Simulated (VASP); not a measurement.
# PaH (Fm-3m) in VASP: further runs

PaH is run at these levels: PBE+U; tasks: single point.

All numbers are computed with VASP 6.6.1; they aren't measurements. Logs are shortened: lines on timing, memory, paths and dates and some standing lists are left out, and cuts for length are marked.

### 1 The cell of the first run

The structure is cubic, space group Fm-3m (No. 225). Conventional cell: a = 5.133 Å, b = 5.133 Å, c = 5.133 Å, α = 90.00°, β = 90.00°, γ = 90.00°. Pa (site symmetry m-3m) has 6 H at 2.57 Å within 3.4 Å. H (site symmetry m-3m) has 6 Pa at 2.57 Å within 3.4 Å.

### 2 Single point, PBE+U, collinear spin

Contents of INCAR:

```
SYSTEM = PaH
ALGO     = Fast           ! electronic algorithm
EDIFF    = 1E-6           ! SCF threshold, eV
ENCUT    = 520            ! plane-wave cutoff, eV
GGA      = PE             ! functional
ISIF     = 2              ! what is computed and relaxed
ISMEAR   = 0              ! smearing method
ISPIN    = 2              ! spin polarisation
LASPH    = .True.         ! aspherical terms in the spheres
LCHARG   = .False.        ! write CHGCAR
LDAU     = .True.         ! DFT+U
LDAUJ    = 0 0          
LDAUL    = 3 -1           ! shell
LDAUPRINT= 1            
LDAUTYPE = 2            
LDAUU    = 3 0            ! U, eV
LMAXMIX  = 6              ! l up to which the mixer works
LORBIT   = 11             ! projections on sites
LREAL    = .False.        ! projectors in reciprocal space
LWAVE    = .False.        ! write WAVECAR
MAGMOM   = 2 0            ! initial moments
NBANDS   = 18             ! bands
NELM     = 150            ! most SCF steps
PREC     = Accurate       ! precision mode
SIGMA    = 0.05           ! smearing width, eV
```

Contents of KPOINTS:

```
k-points
0
Gamma
  10 10 10
  0 0 0
```

Contents of POSCAR:

```
PaH
1.0
    0.0000000000      2.5664829988      2.5664829988
    2.5664829988      0.0000000000      2.5664829988
    2.5664829988      2.5664829988      0.0000000000
Pa H
1 1
Direct
    0.5000000000      0.5000000000      0.5000000000
    0.0000000000      0.0000000000      0.0000000000
```

Potentials or basis: VASP PAW PBE potentials, release 64 (Pa, H).

On the command line:

```bash
cat potpaw_PBE.64/Pa/POTCAR potpaw_PBE.64/H/POTCAR > POTCAR
mpirun -np 1 vasp_std > vasp.out
```

OUTCAR:

```text
SYSTEM = PaH
   EDIFF = 1E-6
   ENCUT = 520
   GGA = PE
   ISIF = 2
   ISMEAR = 0
   ISPIN = 2
   LASPH = .True.
   LORBIT = 11
   LREAL = .False.
   NELM = 150
   PREC = Accurate

 ion  position               nearest neighbor table
   1  0.500  0.500  0.500-
   2  0.000  0.000  0.000-

  LATTYP: Found a face centered cubic cell.
 ALAT       =     5.1329659976

  Lattice vectors:

 A1 = (   0.0000000000,   2.5664829988,   2.5664829988)
 A2 = (   2.5664829988,   0.0000000000,   2.5664829988)
 A3 = (   2.5664829988,   2.5664829988,   0.0000000000)

Analysis of symmetry for initial positions (statically):
=====================================================================
 Subroutine PRICEL returns:
 Original cell was already a primitive cell.

 Routine SETGRP: Setting up the symmetry group for a
 face centered cubic supercell.

 Subroutine GETGRP returns: Found 48 space group operations
 (whereof 48 operations were pure point group operations)
 out of a pool of 48 trial point group operations.

The static configuration has the point symmetry O_h .

Analysis of symmetry for dynamics (positions and initial velocities):
=====================================================================
 Subroutine PRICEL returns:
 Original cell was already a primitive cell.

 Routine SETGRP: Setting up the symmetry group for a
 face centered cubic supercell.

 Subroutine GETGRP returns: Found 48 space group operations
 (whereof 48 operations were pure point group operations)
 out of a pool of 48 trial point group operations.

The dynamic configuration has the point symmetry O_h .

Analysis of structural, dynamic, and magnetic symmetry:
=====================================================================
 Subroutine PRICEL returns:
 Original cell was already a primitive cell.

 Routine SETGRP: Setting up the symmetry group for a
 face centered cubic supercell.

 Subroutine GETGRP returns: Found 48 space group operations
 (whereof 48 operations were pure point group operations)
 out of a pool of 48 trial point group operations.

The overall configuration has the point symmetry O_h .

 Subroutine INISYM returns: Found 48 space group operations
 (whereof 48 operations are pure point group operations),
 and found     1 'primitive' translations

----------------------------------------------------------------------------------------

                                     Primitive cell

  volume of cell :      33.8100

  direct lattice vectors                    reciprocal lattice vectors
     0.000000000  2.566482999  2.566482999    -0.194819136  0.194819136  0.194819136
     2.566482999  0.000000000  2.566482999     0.194819136 -0.194819136  0.194819136
     2.566482999  2.566482999  0.000000000     0.194819136  0.194819136 -0.194819136

  length of vectors
     3.629555065  3.629555065  3.629555065     0.337436642  0.337436642  0.337436642

  position of ions in fractional coordinates (direct lattice)
[... 114 lines left out ...]
 spin polarized calculation
 RMM-DIIS sequential band-by-band and
 Gauss-broadening in eV      SIGMA  =   0.05
  energy-cutoff  :      520.00
  volume of cell :       33.81
 maximum number of plane-waves:       941
   NGX = 13   NGY = 13   NGZ = 13

 number of electron      14.0000000 magnetization      -0.0000836

atom =   1  type =  1  l = 3

 onsite density matrix

spin component  1

  0.0609 -0.0000  0.0173  0.0000  0.0000  0.0000 -0.0000
 -0.0000  0.1476 -0.0000 -0.0000 -0.0000 -0.0000  0.0000
  0.0173 -0.0000  0.0519 -0.0000  0.0000  0.0000 -0.0000
  0.0000 -0.0000 -0.0000  0.0743 -0.0000  0.0000 -0.0000
  0.0000 -0.0000  0.0000 -0.0000  0.0519  0.0000 -0.0173
  0.0000 -0.0000  0.0000  0.0000  0.0000  0.0385 -0.0000
 -0.0000  0.0000 -0.0000 -0.0000 -0.0173 -0.0000  0.0609

spin component  2

  0.0609 -0.0000  0.0173  0.0000  0.0000  0.0000 -0.0000
 -0.0000  0.1476 -0.0000 -0.0000 -0.0000 -0.0000  0.0000
  0.0173 -0.0000  0.0519 -0.0000  0.0000  0.0000 -0.0000
  0.0000 -0.0000 -0.0000  0.0743 -0.0000  0.0000 -0.0000
  0.0000 -0.0000  0.0000 -0.0000  0.0519  0.0000 -0.0173
  0.0000 -0.0000  0.0000  0.0000  0.0000  0.0385 -0.0000
 -0.0000  0.0000 -0.0000 -0.0000 -0.0173 -0.0000  0.0609

 occupancies and eigenvectors

  o =  0.0385  v =  0.0000  0.0000  0.0000  0.0000  0.0000  0.0000  0.0000  0.0000 -0.0000 -0.0000  0.0000 -0.7754 -0.1948 -0.6006      0.0000  0.0000  0.0000  0.0000  0.0000  0.0000  0.0000  0.0000  0.0000  0.0000  0.0000  0.0000  0.0000  0.0000
  o =  0.0385  v =  0.0000  0.0000  0.0000  0.0000  0.0000  0.0000  0.0000  0.0000  0.0000 -0.0000 -0.0000 -0.1540  0.9808 -0.1193      0.0000  0.0000  0.0000  0.0000  0.0000  0.0000  0.0000  0.0000  0.0000  0.0000  0.0000  0.0000  0.0000  0.0000
  o =  0.0385  v =  0.0000  0.0000  0.0000  0.0000  0.0000  0.0000  0.0000  0.6124  0.0000 -0.7906 -0.0000 -0.0000 -0.0000  0.0000      0.0000  0.0000  0.0000  0.0000  0.0000  0.0000  0.0000  0.0000  0.0000  0.0000  0.0000  0.0000  0.0000  0.0000
  o =  0.0385  v = -0.0273  0.0000  0.0352  0.0000 -0.7895 -0.0287 -0.6115  0.0000  0.0000  0.0000  0.0000  0.0000  0.0000  0.0000      0.0000  0.0000  0.0000  0.0000  0.0000  0.0000  0.0000  0.0000  0.0000  0.0000  0.0000  0.0000  0.0000  0.0000
  o =  0.0385  v = -0.6118  0.0000  0.7898 -0.0000  0.0352 -0.0005  0.0273  0.0000  0.0000  0.0000  0.0000  0.0000  0.0000  0.0000      0.0000  0.0000  0.0000  0.0000  0.0000  0.0000  0.0000  0.0000  0.0000  0.0000  0.0000  0.0000  0.0000  0.0000
  o =  0.0385  v = -0.0011  0.0000  0.0014  0.0000 -0.0226  0.9996 -0.0175  0.0000  0.0000  0.0000  0.0000  0.0000  0.0000  0.0000      0.0000  0.0000  0.0000  0.0000  0.0000  0.0000  0.0000  0.0000  0.0000  0.0000  0.0000  0.0000  0.0000  0.0000
  o =  0.0743  v =  0.0000  0.0000  0.0000  0.0000  0.0000  0.0000  0.0000  0.0000  0.0000  0.0000 -0.9589  0.1738 -0.0000 -0.2243      0.0000  0.0000  0.0000  0.0000  0.0000  0.0000  0.0000  0.0000  0.0000  0.0000  0.0000  0.0000  0.0000  0.0000
  o =  0.0743  v =  0.0000  0.0000  0.0000  0.0000  0.0000  0.0000  0.0000 -0.7906  0.0000 -0.6124 -0.0000 -0.0000 -0.0000  0.0000      0.0000  0.0000  0.0000  0.0000  0.0000  0.0000  0.0000  0.0000  0.0000  0.0000  0.0000  0.0000  0.0000  0.0000
  o =  0.0743  v =  0.0000  0.0000  0.0000  0.0000  0.0000  0.0000  0.0000  0.0000 -0.0000  0.0000 -0.2838 -0.5872 -0.0000  0.7581      0.0000  0.0000  0.0000  0.0000  0.0000  0.0000  0.0000  0.0000  0.0000  0.0000  0.0000  0.0000  0.0000  0.0000
  o =  0.0743  v =  0.0000 -0.0000 -0.0000  0.9476 -0.1957 -0.0000  0.2526  0.0000  0.0000  0.0000  0.0000  0.0000  0.0000  0.0000      0.0000  0.0000  0.0000  0.0000  0.0000  0.0000  0.0000  0.0000  0.0000  0.0000  0.0000  0.0000  0.0000  0.0000
  o =  0.0743  v =  0.0920  0.0000  0.0713 -0.3174 -0.5763 -0.0000  0.7440  0.0000  0.0000  0.0000  0.0000  0.0000  0.0000  0.0000      0.0000  0.0000  0.0000  0.0000  0.0000  0.0000  0.0000  0.0000  0.0000  0.0000  0.0000  0.0000  0.0000  0.0000
  o =  0.0743  v =  0.7852  0.0000  0.6082  0.0372  0.0676  0.0000 -0.0872  0.0000  0.0000  0.0000  0.0000  0.0000  0.0000  0.0000      0.0000  0.0000  0.0000  0.0000  0.0000  0.0000  0.0000  0.0000  0.0000  0.0000  0.0000  0.0000  0.0000  0.0000
  o =  0.1476  v =  0.0000  0.0000  0.0000  0.0000  0.0000  0.0000  0.0000  0.0000 -1.0000 -0.0000 -0.0000  0.0000  0.0000 -0.0000      0.0000  0.0000  0.0000  0.0000  0.0000  0.0000  0.0000  0.0000  0.0000  0.0000  0.0000  0.0000  0.0000  0.0000
  o =  0.1476  v = -0.0000  1.0000 -0.0000  0.0000  0.0000  0.0000 -0.0000  0.0000  0.0000  0.0000  0.0000  0.0000  0.0000  0.0000      0.0000  0.0000  0.0000  0.0000  0.0000  0.0000  0.0000  0.0000  0.0000  0.0000  0.0000  0.0000  0.0000  0.0000

 number of electron      14.0000000 magnetization       0.0000528

 Free energy of the ion-electron system (eV)
  ---------------------------------------------------
  ext. energy  EPLUGINS =         0.00000000
  ---------------------------------------------------
  free energy    TOTEN  =       -11.25202539 eV

  energy without entropy =      -11.24934762  energy(sigma->0) =      -11.25068650

 E-fermi :  10.1945     XC(G=0): -11.1445

 val. band max:       10.1792560523   @ k =   0.5000   0.4000   0.1000
 cond. band min:      10.2051889431   @ k =   0.4000   0.0000   0.0000
 fundamental gap:      0.0259328908
 Fermi energy:        10.1944635949

 spin component 1

 k-point     1 :       0.0000    0.0000    0.0000
  band No.  band energies     occupation
      1     -33.2316      1.00000
      2      -8.6211      1.00000
      3      -8.6211      1.00000
      4      -8.6211      1.00000
      5       2.3138      1.00000
      6       9.7470      1.00000
[... 1001 lines left out ...]
     17      16.0405      0.00000
     18      16.9006      0.00000

 [... further k-points ...]

------------------------ aborting loop because EDIFF is reached ----------------------------------------

  FORCE on cell =-STRESS in cart. coord.  units (eV):
  Direction    XX          YY          ZZ          XY          YZ          ZX
  --------------------------------------------------------------------------------------
  -------------------------------------------------------------------------------------
  Total       -1.7625722     -1.7625722     -1.7625722      0.0000000     -0.0000000      0.0000000
  in kB      -83.5242023    -83.5242023    -83.5242023      0.0000000     -0.0000000      0.0000000
  external PRESSURE =     -83.5242023 kB  Pullay stress =       0.0000000 kB

 VOLUME and BASIS-vectors are now :
 -----------------------------------------------------------------------------
  energy-cutoff  :      520.00
  volume of cell :       33.81
      direct lattice vectors                 reciprocal lattice vectors
     0.000000000  2.566482999  2.566482999    -0.194819136  0.194819136  0.194819136
     2.566482999  0.000000000  2.566482999     0.194819136 -0.194819136  0.194819136
     2.566482999  2.566482999  0.000000000     0.194819136  0.194819136 -0.194819136

 POSITION                                       TOTAL-FORCE (eV/Angst)
 -----------------------------------------------------------------------------------
      2.56648      2.56648      2.56648        -0.000000     -0.000000     -0.000000
      0.00000      0.00000      0.00000         0.000000      0.000000      0.000000
 -----------------------------------------------------------------------------------
    total drift:                                0.000000      0.000000      0.000000

  FREE ENERGIE OF THE ION-ELECTRON SYSTEM (eV)
  ---------------------------------------------------
  free  energy   TOTEN  =       -11.2520253868 eV

  energy  without entropy=      -11.2493476158  energy(sigma->0) =      -11.25068650

 total charge

# of ion       s       p       d       f       tot
--------------------------------------------------
    1        2.215   5.878   1.361   0.964  10.420
    2        0.494   0.012   0.000   0.000   0.506
--------------------------------------------------
tot          2.710   5.890   1.361   0.964  10.926

 magnetization (x)

# of ion       s       p       d       f       tot
--------------------------------------------------
    1        0.000   0.000  -0.000   0.000   0.000
    2       -0.000  -0.000   0.000   0.000  -0.000
--------------------------------------------------
tot          0.000   0.000  -0.000   0.000   0.000
```

Wall time 62 s (1 thread of Intel Xeon Platinum 8559C (Emerald Rapids), shared host); peak memory 0.21 GiB.

What came out:

```yaml
Free_energy: -11.2520 eV
Pressure: -8.4 GPa
Band_gap_on_the_k_mesh: zero (filled and empty bands overlap)
Net_moment: 0.00 μB per cell
Valence_electrons_inside_the_program's_atomic_spheres: Pa 10.42; H 0.51
```

Eigenvalues of the final occupation matrices:
```tsv
site	spin	trace	eigenvalues
site 1 f	1	0.49	0.04 0.04 0.04 0.07 0.07 0.07 0.15
site 1 f	2	0.49	0.04 0.04 0.04 0.07 0.07 0.07 0.15
```

Caveat: the cell stands under tension; spin-orbit coupling is left out, which moves the levels of the heavy elements; the U is typed as a test and isn't derived for this compound.

### 3 Single point, PBE+U, collinear spin

This run uses another cell than the first one, of 15.47 Å³/atom.

Contents of INCAR:

```
PREC = Accurate
ENCUT = 520
EDIFF = 1E-6
ISMEAR = 0
SIGMA = 0.05
LREAL = False
LASPH = True
NELM = 150
ALGO = Normal
ISIF = 2
LWAVE = False
LCHARG = False
ISPIN = 2
MAGMOM = 0.5 0
LORBIT = 11
LMAXMIX = 6
LDAU = True
LDAUTYPE = 2
LDAUL = 3 -1
LDAUU = 3 0
LDAUJ = 0 0
LDAUPRINT = 1
GGA = PE
NBANDS = 18
```

Contents of KPOINTS:

```
regular mesh
0
Gamma
  5 5 5
```

Contents of POSCAR:

```
PaH
1.0
    0.0000000000      2.4918142551      2.4918142551
    2.4918142551      0.0000000000      2.4918142551
    2.4918142551      2.4918142551      0.0000000000
Pa H
1 1
Direct
    0.5000000000      0.5000000000      0.5000000000
    0.0000000000      0.0000000000      0.0000000000
```

Potentials or basis: VASP PAW PBE potentials, release 64 (Pa, H).

On the command line:

```bash
cat potpaw_PBE.64/Pa/POTCAR potpaw_PBE.64/H/POTCAR > POTCAR
mpirun -np 1 vasp_std > vasp.out
```

Wall time 26 s (1 thread of Intel Xeon Platinum 8559C (Emerald Rapids), shared host); peak memory 0.19 GiB.

Results (log left out):

```
Free energy                                           : -11.3783 eV
Pressure                                              : -0.8 GPa
Band gap on the k mesh                                : zero (filled and empty bands overlap)
Net moment                                            : 0.00 μB per cell
Valence electrons inside the program's atomic spheres : Pa 10.58; H 0.53
```

Levels at points of the mesh, in eV from the Fermi level:
Spin up:
```
           k point  band 5  band 6  band 7  band 8  band 9  band 10
(0.00, 0.00, 0.00)   -8.27   -0.75    0.24    0.24    0.24     0.41
```
Spin down:
```
           k point  band 3  band 4  band 5  band 6  band 7  band 8  band 9  band 10  band 11  band 12
(0.00, 0.00, 0.00)  -18.61  -18.61   -8.27   -0.75    0.24    0.24    0.24     0.41     0.41     0.41
```

Eigenvalues of the final occupation matrices:
```csv
site,spin,trace,eigenvalues
site 1 f,1,0.49,0.02 0.02 0.02 0.08 0.08 0.08 0.19
site 1 f,2,0.49,0.02 0.02 0.02 0.08 0.08 0.08 0.19
```

Caveat: the k points lie up to 0.44 Å⁻¹ apart, too coarse for converged energies and pressures of a metal; spin-orbit coupling is left out, which moves the levels of the heavy elements; the U is typed as a test and isn't derived for this compound.

The gap in the log of VASP goes by the Fermi energy; the results here count the filled bands.